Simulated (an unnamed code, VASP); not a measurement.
## ScF6: VASP beside the unnamed code

```
CELL_PARAMETERS angstrom
-3.04401 3.04401 3.04401
3.04401 -3.04401 3.04401
3.04401 3.04401 -3.04401
ATOMIC_POSITIONS crystal
Sc 0.00000 0.00000 0.00000
F 0.32906 0.00000 0.32906
F 0.67094 0.00000 0.67094
F 0.32906 0.32906 0.00000
F 0.67094 0.67094 0.00000
F 0.00000 0.67094 0.67094
F 0.00000 0.32906 0.32906
```

Alike in both runs: functional PBE; k mesh 4 × 4 × 4; occupations gaussian, width 0.2 eV; no spin polarisation.

The unnamed code relaxed the structure, and its values are those at the end. VASP's run is a single point on that final structure, the one shown.

```csv
,VASP,unnamed code
version,VASP 6.6.1,unnamed code
potentials or method,"VASP PAW PBE potentials, release 64 (Sc_sv, F)","scalar-relativistic, plane waves, PAW"
plane-wave cutoff (eV),600,420
valence electrons in the cell,53,53
```

VASP gave:

```
gap on the k mesh at the Fermi level (eV) : none
pressure (GPa)                            : 0.8
rms of the force components (eV/Å)        : 0.026
```

Which values does the unnamed code return?

gap on the k mesh at the Fermi level (eV): none; pressure (GPa): 0.7; rms of the force components (eV/Å): 0.032.

A gap of «none» marks a metal or a gap that the smearing closes.

The k mesh is coarse, so the values compare programs but aren't converged.

Time and hardware:

- unnamed code: 6.9 s of wall time on 1 thread of an AMD EPYC 9R45 (Zen 5), started by `dft run input.yaml --threads 1 --pin off --max-ram 2560MiB --backend cpu --events-out ev --progress --plain --runs-dir out`.

Each time is that of a single run on a host shared with other jobs, which can slow it. The unnamed code's time covers its whole relaxation, of 10 steps. The unnamed code was a development build.
